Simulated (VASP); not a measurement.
A run of VASP 6.6.1:

The input INCAR:

```
SYSTEM = Ga3Sb2As
  PREC = Accurate
  ENCUT = 520
  EDIFF = 1E-7
  ISMEAR = 0
  SIGMA = 0.1
  LREAL = .False.
  LASPH = .True.
  NELM = 80
  ALGO = Normal
  ISIF = 2
  LWAVE = .False.
  LCHARG = .True.
  GGA = PE
  LELF = .True.
  LVHAR = .True.
  NBANDS = 66
```

Contents of KPOINTS:

```
regular mesh
0
Gamma
  6 6 1
  0 0 0
```

File POSCAR:

```
Ga3Sb2As
1.0
    4.2753646000      0.0000000000      0.0000000000
   -2.1376823000      3.7025744000      0.0000000000
    0.0000000000      0.0000000000     21.1352142000
Ga Sb As
6 4 2
Direct
    0.3333333000      0.6666667000      0.3394110000
    0.3333333000      0.6666667000      0.6669320000
    0.3333333000      0.6666667000      0.9939140000
    0.6666667000      0.3333333000      0.1669320000
    0.6666667000      0.3333333000      0.4939140000
    0.6666667000      0.3333333000      0.8394110000
    0.3333333000      0.6666667000      0.1218400000
    0.3333333000      0.6666667000      0.7940080000
    0.6666667000      0.3333333000      0.2940080000
    0.6666667000      0.3333333000      0.6218400000
    0.3333333000      0.6666667000      0.4578950000
    0.6666667000      0.3333333000      0.9578950000
```

Potentials or basis: VASP PAW PBE potentials, release 64 (Ga_d, Sb, As).

The run is started by

```sh
$ cat potpaw_PBE.64/Ga_d/POTCAR potpaw_PBE.64/Sb/POTCAR potpaw_PBE.64/As/POTCAR > POTCAR
$ mpirun -np 1 vasp_std > vasp.out
```

Hardware: 1 thread of Oxide Virtual Turin-like Processor, with other jobs on the host.

Task: How long does it take, and how much memory?

Result: Wall time 4.3 min on 1 thread of Oxide Virtual Turin-like Processor (shared host), peak memory 0.45 GiB. Counts: scf iterations 18, k points 7.
